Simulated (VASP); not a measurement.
# SiC3 (R3m) in VASP: settings compared

The runs below take SiC3 through single point, with PBE, LDA, r2SCAN.

Program: VASP 6.6.1. These are calculated values, not measurements. Logs are shortened: lines on timing, memory, paths and dates and some standing lists are left out, and cuts for length are marked.

**1. The cell of the first run**

Symmetry: R3m, No. 160, trigonal system. Conventional cell: a = 2.831 Å, b = 2.831 Å, c = 14.010 Å, α = 90.00°, β = 90.00°, γ = 120.00°. C (site symmetry 3m) has 3 C at 1.72 Å and 1 Si at 1.89 Å within 2.3 Å. C (site symmetry 3m) has 1 C at 1.54 Å and 3 Si at 1.79 Å within 2.0 Å. Within 2.0 Å of C (site symmetry 3m) lie 4 C at 1.54 to 1.72 Å. Within 2.4 Å of Si (site symmetry 3m) lie 4 C at 1.79 to 1.89 Å.

**2. Single point, PBE**

INCAR reads:

```
SYSTEM = SiC3
PREC     = Accurate       ! precision mode
ENCUT    = 600            ! plane-wave cutoff, eV
EDIFF    = 1E-6           ! SCF threshold, eV
ISMEAR   = 0              ! smearing method
SIGMA    = 0.01           ! smearing width, eV
LREAL    = .False.        ! projectors in reciprocal space
LASPH    = .True.         ! aspherical terms in the spheres
NELM     = 120            ! most SCF steps
ALGO     = Normal         ! electronic algorithm
ISIF     = 2              ! what is computed and relaxed
LWAVE    = .False.        ! write WAVECAR
LCHARG   = .False.        ! write CHGCAR
GGA      = PE             ! functional
NBANDS   = 16             ! bands
GGA_COMPAT= .False.
```

KPOINTS reads:

```
regular mesh
0
Gamma
  4 4 4
  0 0 0
```

POSCAR reads:

```
SiC3
1.0
    1.4154339597      0.8172011777      4.6700734294
   -1.4154339597      0.8172011777      4.6700734294
    0.0000000000     -1.6344023553      4.6700734294
C Si
3 1
Direct
    1.0082378924      0.0082378924      0.0082378924
    0.4889604674      0.4889604674      0.4889604674
    0.3791724034      0.3791724034      0.3791724034
    0.8736292368      0.8736292368      0.8736292368
```

Potentials or basis: VASP PAW PBE potentials, release 64 (C, Si).

Run with:

```sh
$ cat potpaw_PBE.64/C/POTCAR potpaw_PBE.64/Si/POTCAR > POTCAR
$ mpirun -np 1 vasp_std > vasp.out
```

OUTCAR:

```text
SYSTEM = SiC3
   PREC = Accurate
   ENCUT = 600
   EDIFF = 1E-6
   ISMEAR = 0
   LREAL = .False.
   LASPH = .True.
   NELM = 120
   ISIF = 2
   GGA = PE

 ion  position               nearest neighbor table
   1  0.008  0.008  0.008-   3 1.72   3 1.72   3 1.72   4 1.89
   2  0.489  0.489  0.489-   3 1.54   4 1.79   4 1.79   4 1.79
   3  0.379  0.379  0.379-   2 1.54   1 1.72   1 1.72   1 1.72
   4  0.874  0.874  0.874-   2 1.79   2 1.79   2 1.79   1 1.89

  LATTYP: Found a trigonal (rhomboedric) cell.
 ALAT       =     4.9478133448
 COS(alpha) =     0.8363249046

  Lattice vectors:

 A1 = (   1.4154339597,   0.8172011777,   4.6700734294)
 A2 = (  -1.4154339597,   0.8172011777,   4.6700734294)
 A3 = (   0.0000000000,  -1.6344023553,   4.6700734294)

Analysis of symmetry for initial positions (statically):
=====================================================================
 Subroutine PRICEL returns:
 Original cell was already a primitive cell.

 Routine SETGRP: Setting up the symmetry group for a
 trigonal (rhombohedral) supercell.

 Subroutine GETGRP returns: Found  6 space group operations
 (whereof  6 operations were pure point group operations)
 out of a pool of 12 trial point group operations.

The static configuration has the point symmetry C_3v.

Analysis of symmetry for dynamics (positions and initial velocities):
=====================================================================
 Subroutine PRICEL returns:
 Original cell was already a primitive cell.

 Routine SETGRP: Setting up the symmetry group for a
 trigonal (rhombohedral) supercell.

 Subroutine GETGRP returns: Found  6 space group operations
 (whereof  6 operations were pure point group operations)
 out of a pool of 12 trial point group operations.

The dynamic configuration has the point symmetry C_3v.

 Subroutine INISYM returns: Found  6 space group operations
 (whereof  6 operations are pure point group operations),
 and found     1 'primitive' translations

----------------------------------------------------------------------------------------

                                     Primitive cell

  volume of cell :      32.4111

  direct lattice vectors                    reciprocal lattice vectors
     1.415433960  0.817201178  4.670073429     0.353248554  0.203948148  0.071376465
    -1.415433960  0.817201178  4.670073429    -0.353248554  0.203948148  0.071376465
     0.000000000 -1.634402355  4.670073429     0.000000000 -0.407896296  0.071376465

  length of vectors
     4.947813345  4.947813345  4.947813345     0.414094178  0.414094178  0.414094178

  position of ions in fractional coordinates (direct lattice)
     0.008237892  0.008237892  0.008237892
     0.488960467  0.488960467  0.488960467
     0.379172403  0.379172403  0.379172403
     0.873629237  0.873629237  0.873629237

  ion indices of the primitive-cell ions
   primitive index   ion index
                 1           1
                 2           2
                 3           3
                 4           4

----------------------------------------------------------------------------------------

 KPOINTS: regular mesh

Automatic generation of k-mesh.
 Grid dimensions read from file:
 generate k-points for:    4    4    4

 Generating k-lattice:

  Cartesian coordinates                     Fractional coordinates (reciprocal lattice)
     0.088312139  0.050987037  0.017844116     0.250000000  0.000000000  0.000000000
    -0.088312139  0.050987037  0.017844116     0.000000000  0.250000000  0.000000000
     0.000000000 -0.101974074  0.017844116    -0.000000000 -0.000000000  0.250000000

  Length of vectors
     0.103523544  0.103523544  0.103523544

  Shift w.r.t. Gamma in fractional coordinates (k-lattice)
     0.000000000  0.000000000  0.000000000

 Subroutine IBZKPT returns following result:
 ===========================================

 Found     13 irreducible k-points:

 Following reciprocal coordinates:
            Coordinates               Weight
  0.000000  0.000000  0.000000      1.000000
  0.250000  0.000000  0.000000      6.000000
  0.500000  0.000000  0.000000      3.000000
  0.250000  0.250000  0.000000      6.000000
  0.500000  0.250000  0.000000     12.000000
 -0.250000  0.250000  0.000000      6.000000
  0.500000  0.500000  0.000000      3.000000
  0.250000  0.250000  0.250000      2.000000
  0.500000  0.250000  0.250000      6.000000
 -0.250000  0.250000  0.250000      6.000000
  0.500000  0.500000  0.250000      6.000000
 -0.250000  0.500000  0.250000      6.000000
  0.500000  0.500000  0.500000      1.000000
   k-points           NKPTS =     13   k-points in BZ     NKDIM =     13   number of bands    NBANDS=     16
   number of dos      NEDOS =    301   number of ions     NIONS =      4
   total plane-waves  NPLWV =  64000
   dimension x,y,z NGX =    40 NGY =   40 NGZ =   40
   dimension x,y,z NGXF=    80 NGYF=   80 NGZF=   80
   ions per type =               3   1
[... 37 lines left out ...]
   GGA     = PE    functional components
   LHFCALC =     F    Hartree Fock is set to
   AEXX    =    0.0000 exact exchange contribution
   IVDW    =     0    specifies the selected vdW correction
   LEPSILON=     F    determine dielectric tensor
   LRPA    =     F    only Hartree local field effects (RPA)
 non-spin polarized calculation
 Gauss-broadening in eV      SIGMA  =   0.01
  energy-cutoff  :      600.00
  volume of cell :       32.41
 maximum number of plane-waves:      1098
   NGX = 19   NGY = 19   NGZ = 19

 number of electron      16.0000000 magnetization

 Free energy of the ion-electron system (eV)
  ---------------------------------------------------
  ext. energy  EPLUGINS =         0.00000000
  ---------------------------------------------------
  free energy    TOTEN  =       -30.90202498 eV

  energy without entropy =      -30.90202498  energy(sigma->0) =      -30.90202498

 E-fermi :   9.2735     XC(G=0): -12.0112

 val. band max:        9.1750881665   @ k =   0.0000   0.0000   0.0000
 cond. band min:      10.7386371165   @ k =   0.5000   0.5000   0.0000
 fundamental gap:      1.5635489500
 Fermi energy:         9.2735237658

 k-point     1 :       0.0000    0.0000    0.0000
  band No.  band energies     occupation
      1      -9.3184      2.00000
      2      -4.6015      2.00000
      3      -2.1494      2.00000
      4       6.3323      2.00000
      5       6.3323      2.00000
      6       8.1843      2.00000
[... 8 lines left out ...]
     15      17.7595      0.00000
     16      22.2910      0.00000

 k-point     2 :       0.2500    0.0000    0.0000
  band No.  band energies     occupation
      1      -8.0832      2.00000
      2      -3.7584      2.00000
      3      -0.9426      2.00000
      4       2.3578      2.00000
      5       5.1117      2.00000
      6       5.1370      2.00000
[... 8 lines left out ...]
     15      20.0784      0.00000
     16      21.5853      0.00000

 k-point     3 :       0.5000    0.0000    0.0000
  band No.  band energies     occupation
      1      -5.3858      2.00000
      2      -3.6951      2.00000
      3      -0.7385      2.00000
      4       1.0490      2.00000
      5       2.6013      2.00000
      6       4.1051      2.00000
[... 8 lines left out ...]
     15      20.3585      0.00000
     16      21.7082      0.00000

 k-point     4 :       0.2500    0.2500    0.0000
  band No.  band energies     occupation
      1      -7.9955      2.00000
      2      -4.2046      2.00000
      3      -0.4311      2.00000
      4       2.6111      2.00000
      5       4.4898      2.00000
      6       4.9026      2.00000
[... 8 lines left out ...]
     15      20.5971      0.00000
     16      21.4341      0.00000
[... 115 lines left out ...]
 k-point    11 :       0.5000    0.5000    0.2500
  band No.  band energies     occupation
      1      -7.5064      2.00000
      2      -5.5903      2.00000
      3       1.3679      2.00000
      4       2.8296      2.00000
      5       4.6472      2.00000
      6       4.8925      2.00000
[... 8 lines left out ...]
     15      20.7170      0.00000
     16      20.8662      0.00000

 k-point    12 :      -0.2500    0.5000    0.2500
  band No.  band energies     occupation
      1      -5.4517      2.00000
      2      -3.5523      2.00000
      3      -0.8207      2.00000
      4       0.8182      2.00000
      5       3.0750      2.00000
      6       3.6918      2.00000
[... 8 lines left out ...]
     15      20.0658      0.00000
     16      21.6179      0.00000

 k-point    13 :       0.5000    0.5000    0.5000
  band No.  band energies     occupation
      1      -8.5634      2.00000
      2      -6.9927      2.00000
      3       2.0483      2.00000
      4       4.1829      2.00000
      5       6.4169      2.00000
      6       6.4169      2.00000
[... 8 lines left out ...]
     15      18.3750      0.00000
     16      22.8209      0.00000

------------------------ aborting loop because EDIFF is reached ----------------------------------------

  FORCE on cell =-STRESS in cart. coord.  units (eV):
  Direction    XX          YY          ZZ          XY          YZ          ZX
  --------------------------------------------------------------------------------------
  -------------------------------------------------------------------------------------
  Total        0.7972900      0.7972900      0.4938663      0.0000000      0.0000000     -0.0000000
  in kB       39.4124429     39.4124429     24.4132973      0.0000000      0.0000000     -0.0000000
  external PRESSURE =      34.4127277 kB  Pullay stress =       0.0000000 kB

 VOLUME and BASIS-vectors are now :
 -----------------------------------------------------------------------------
  energy-cutoff  :      600.00
  volume of cell :       32.41
      direct lattice vectors                 reciprocal lattice vectors
     1.415433960  0.817201178  4.670073429     0.353248554  0.203948148  0.071376465
    -1.415433960  0.817201178  4.670073429    -0.353248554  0.203948148  0.071376465
     0.000000000 -1.634402355  4.670073429     0.000000000 -0.407896296  0.071376465

 POSITION                                       TOTAL-FORCE (eV/Angst)
 -----------------------------------------------------------------------------------
      0.00000      0.00000      0.11541         0.000000      0.000000      0.252423
      0.00000      0.00000      6.85044         0.000000     -0.000000     -0.250353
      0.00000      0.00000      5.31229         0.000000     -0.000000     -0.133021
      0.00000      0.00000     12.23974         0.000000      0.000000      0.130952
 -----------------------------------------------------------------------------------
    total drift:                                0.000000      0.000000     -0.000074

  FREE ENERGIE OF THE ION-ELECTRON SYSTEM (eV)
  ---------------------------------------------------
  free  energy   TOTEN  =       -30.9020249771 eV

  energy  without entropy=      -30.9020249771  energy(sigma->0) =      -30.90202498
```

Wall time 38 s (1 thread of AMD EPYC 7R13, shared host); peak memory 0.22 GiB.

Results:

* Free energy: -30.9020 eV
* Pressure: 3.4 GPa
* Largest force: 0.252 eV/Å
* Band gap on the k mesh: 1.56 eV (least direct gap 3.19 eV)

Forces in eV/Å, atoms in the order of the input:
```
C    0.000  0.000  0.252
C    0.000  0.000 -0.250
C    0.000  0.000 -0.133
Si   0.000  0.000  0.131
```

Caveat: the k points lie up to 0.65 Å⁻¹ apart.

**3. Single point, LDA**

INCAR reads:

```
SYSTEM = SiC3
PREC = Accurate ; ENCUT = 600
EDIFF = 1E-6 ; ISMEAR = 0
SIGMA = 0.01 ; LREAL = .FALSE.
LASPH = .TRUE. ; NELM = 120
ALGO = Normal ; ISIF = 2
LWAVE = .FALSE. ; LCHARG = .FALSE.
GGA = CA ; NBANDS = 16
GGA_COMPAT = .FALSE.
```

KPOINTS reads:

```
Automatic mesh
0
G
  4 4 4
  0 0 0
```

POSCAR is that of step 2.

Potentials or basis: VASP PAW LDA potentials, release 64 (C, Si).

Run with:

```sh
$ cat potpaw_LDA.64/C/POTCAR potpaw_LDA.64/Si/POTCAR > POTCAR
$ mpirun -np 1 vasp_std > vasp.out
```

Run time: 32 s. Hardware: 1 thread of AMD EPYC 7R13, shared host; peak memory 0.18 GiB.

Results (log left out):

```yaml
Free_energy: -34.4689 eV
Pressure: -6.4 GPa
Largest_force: 0.342 eV/Å
Band_gap_on_the_k_mesh: 1.50 eV (least direct gap 3.12 eV)
```

Forces in eV/Å, atoms in the order of the input:
```
C    0.000  0.000  0.341
C    0.000  0.000 -0.342
C    0.000  0.000 -0.055
Si   0.000  0.000  0.056
```

Stress tensor (GPa, compression positive):
```
-5.79  0.00  0.00
 0.00 -5.79  0.00
 0.00  0.00 -7.65
```

Levels at points of the mesh, in eV from the valence-band top:
| k point | band 4 | band 5 | band 6 | band 7 | band 8 | band 9 | band 10 | band 11 | band 12 | band 13 |
| --- | --- | --- | --- | --- | --- | --- | --- | --- | --- | --- |
| (0.00, 0.00, 0.00) | -2.85 | -2.85 | -1.00 | 0.00 | 0.00 | 3.98 | 4.61 | 4.61 | 4.81 | 8.26 |
| (0.50, 0.00, 0.00) | -8.12 | -6.56 | -5.07 | -4.96 | -2.45 | 3.14 | 4.01 | 6.14 | 8.73 | 8.97 |
| (0.50, 0.50, 0.00) | -9.66 | -5.40 | -5.29 | -2.36 | -1.62 | 1.50 | 2.61 | 6.32 | 6.38 | 6.69 |
| (0.50, 0.50, 0.50) | -4.94 | -2.77 | -2.77 | -0.36 | -0.36 | 4.03 | 5.20 | 5.20 | 5.46 | 9.07 |

Caveat: the k points lie up to 0.65 Å⁻¹ apart.

**4. Single point, r2SCAN**

POSCAR is that of step 3.

INCAR.step1 reads:

```
SYSTEM = SiC3
  PREC = Accurate
  ENCUT = 660
  ISMEAR = 0
  SIGMA = 0.01
  LREAL = .FALSE.
  LASPH = .TRUE.
  NELM = 120
  NBANDS = 16
  GGA = PE
  ALGO = Normal
  EDIFF = 1E-5
  LWAVE = .TRUE.
  LCHARG = .FALSE.
  GGA_COMPAT = .FALSE.
```

INCAR.step2 reads:

```
SYSTEM = SiC3
  PREC = Accurate
  ENCUT = 660
  EDIFF = 1E-6
  ISMEAR = 0
  SIGMA = 0.01
  LREAL = .FALSE.
  LASPH = .TRUE.
  NELM = 120
  ALGO = Normal
  ISIF = 2
  LWAVE = .FALSE.
  LCHARG = .FALSE.
  METAGGA = R2SCAN
  LMIXTAU = .TRUE.
  NBANDS = 16
  ISTART = 1
  GGA_COMPAT = .FALSE.
```

KPOINTS is that of step 3.

Potentials or basis: VASP PAW PBE potentials, release 64 (C, Si).

Run with:

```sh
$ cat potpaw_PBE.64/C/POTCAR potpaw_PBE.64/Si/POTCAR > POTCAR
$ cp INCAR.step1 INCAR
$ mpirun -np 1 vasp_std > vasp.out
$ cp INCAR.step2 INCAR
$ mpirun -np 1 vasp_std > vasp.out
```

Wall time 2.5 min (1 thread of AMD EPYC 7R13, shared host); peak memory 0.27 GiB.

It converged, with:

```yaml
Free_energy: -36.5693 eV
Pressure: -0.1 GPa
Largest_force: 0.130 eV/Å
Band_gap_on_the_k_mesh: 1.89 eV (least direct gap 3.60 eV)
```

Forces on the atoms (eV/Å):
```
C    0.000  0.000  0.002
C    0.000  0.000  0.130
C    0.000  0.000 -0.011
Si   0.000  0.000 -0.121
```

Stress tensor (GPa, compression positive):
```
 0.71  0.00  0.00
 0.00  0.71  0.00
 0.00  0.00 -1.74
```

Levels at points of the mesh, in eV from the valence-band top:
```
           k point  band 4  band 5  band 6  band 7  band 8  band 9  band 10  band 11  band 12  band 13
(0.00, 0.00, 0.00)   -2.93   -2.93   -1.00    0.00    0.00    4.05     5.05     5.05     5.27     8.96
(0.50, 0.00, 0.00)   -8.43   -6.86   -5.29   -5.14   -2.58    3.52     4.52     6.82     9.47     9.77
(0.50, 0.50, 0.00)  -10.03   -5.62   -5.50   -2.48   -1.71    1.89     2.88     6.87     6.98     7.28
(0.50, 0.50, 0.50)   -5.22   -2.84   -2.84   -0.37   -0.37    4.13     5.68     5.68     6.06     9.83
```

Caveat: the k points lie up to 0.65 Å⁻¹ apart; the PAW data sets were made with another functional, which shifts forces and pressure a little.

**5. Single point, PBE**

INCAR reads:

```
  PREC = Accurate
  ENCUT = 600
  EDIFF = 1E-6
  ISMEAR = 0
  SIGMA = 0.01
  LREAL = False
  LASPH = True
  NELM = 120
  ALGO = Normal
  ISIF = 2
  LWAVE = False
  LCHARG = False
  GGA = PE
  NBANDS = 16
  GGA_COMPAT = False
```

KPOINTS reads:

```
Automatic mesh
0
Gamma
  6 6 6
```

POSCAR is that of step 4.

Run with:

```sh
$ cat potpaw_PBE.64/C/POTCAR potpaw_PBE.64/Si/POTCAR > POTCAR
$ mpirun -np 1 vasp_std > vasp.out
```

It took 71 s on 1 thread of AMD EPYC 7R13, shared host; peak memory 0.23 GiB.

Results (log left out):

```yaml
Free_energy: -31.0284 eV
Pressure: 3.2 GPa
Largest_force: 0.298 eV/Å
Band_gap_on_the_k_mesh: 1.58 eV (least direct gap 3.20 eV)
```

Forces in eV/Å, atoms in the order of the input:
```
C    0.000  0.000  0.221
C    0.000  0.000 -0.298
C    0.000  0.000 -0.135
Si   0.000  0.000  0.212
```

Stress tensor (GPa, compression positive):
```
2.98 0.00 0.00
0.00 2.98 0.00
0.00 0.00 3.52
```

Levels at points of the mesh, in eV from the valence-band top:
| k point | band 6 | band 7 | band 8 | band 9 | band 10 | band 11 |
| --- | --- | --- | --- | --- | --- | --- |
| (0.00, 0.00, 0.00) | -0.99 | 0.00 | 0.00 | 3.85 | 4.70 | 4.70 |
| (0.50, 0.00, 0.00) | -5.06 | -4.94 | -2.44 | 3.22 | 4.11 | 6.29 |
| (0.50, 0.50, 0.00) | -5.27 | -2.35 | -1.62 | 1.58 | 2.66 | 6.43 |
| (0.50, 0.50, 0.50) | -2.76 | -0.35 | -0.35 | 3.93 | 5.29 | 5.29 |

Caveat: the k points lie up to 0.43 Å⁻¹ apart. A k mesh can miss the band edges.

**6. Single point, PBE**

INCAR reads:

```
SYSTEM = SiC3
ALGO = Normal
EDIFF = 1E-6
ENCUT = 600
GGA = PE
GGA_COMPAT = .False.
ISIF = 2
ISMEAR = 0
LASPH = .True.
LCHARG = .True.
LELF = .True.
LREAL = .False.
LVHAR = .True.
LWAVE = .False.
NBANDS = 16
NELM = 120
PREC = Accurate
SIGMA = 0.01
```

KPOINTS reads:

```
k-points
0
Gamma
  6 6 6
  0 0 0
```

POSCAR is that of step 5.

Potentials or basis: VASP PAW PBE potentials, release 64 (C, Si).

Run with:

```sh
$ cat potpaw_PBE.64/C/POTCAR potpaw_PBE.64/Si/POTCAR > POTCAR
$ mpirun -np 1 vasp_std > vasp.out
```

It took 82 s on 1 thread of AMD EPYC 7R13, shared host; peak memory 0.23 GiB.

Results (log left out):

```yaml
Free_energy: -31.0284 eV
Pressure: 3.2 GPa
Largest_force: 0.298 eV/Å
Band_gap_on_the_k_mesh: 1.58 eV (least direct gap 3.20 eV)
```

Forces in eV/Å, atoms in the order of the input:
```
C    0.000  0.000  0.221
C    0.000  0.000 -0.298
C    0.000  0.000 -0.135
Si   0.000  0.000  0.212
```

Stress tensor (GPa, compression positive):
```
2.98 0.00 0.00
0.00 2.98 0.00
0.00 0.00 3.52
```

Levels at points of the mesh, in eV from the valence-band top:
```csv
k point,band 4,band 5,band 6,band 7,band 8,band 9,band 10,band 11,band 12,band 13
"(0.00, 0.00, 0.00)",-2.84,-2.84,-0.99,0.00,0.00,3.85,4.70,4.70,4.90,8.28
"(0.50, 0.00, 0.00)",-8.11,-6.57,-5.06,-4.94,-2.44,3.22,4.11,6.29,8.84,9.10
"(0.50, 0.50, 0.00)",-9.65,-5.39,-5.27,-2.35,-1.62,1.58,2.66,6.43,6.45,6.80
"(0.50, 0.50, 0.50)",-4.98,-2.76,-2.76,-0.35,-0.35,3.93,5.29,5.29,5.56,9.16
```

Caveat: the k points lie up to 0.43 Å⁻¹ apart.

**7. Summary**

| level | potentials or basis | k mesh | cutoff (eV) | gap on the mesh (eV) | pressure (GPa) | largest force (eV/Å) |
| --- | --- | --- | --- | --- | --- | --- |
| PBE | VASP PAW PBE potentials, release 64 (C, Si) | 4 × 4 × 4 | 600 | 1.56 | 3.4 | 0.25 |
| LDA | VASP PAW LDA potentials, release 64 (C, Si) | 4 × 4 × 4 | 600 | 1.50 | -6.4 | 0.34 |
| r2SCAN | VASP PAW PBE potentials, release 64 (C, Si) | 4 × 4 × 4 | 660 | 1.89 | -0.1 | 0.13 |
| PBE | VASP PAW PBE potentials, release 64 (C, Si) | 6 × 6 × 6 | 600 | 1.58 | 3.2 | 0.30 |

Alike in all rows: task single point; no spin polarisation; cell as given; smearing gaussian 0.01 eV.

Caveats: all runs use coarse meshes; the PAW data sets were made with another functional, which shifts forces and pressure a little (at least some runs).

Absolute energies hang on the potentials; compare differences alone.
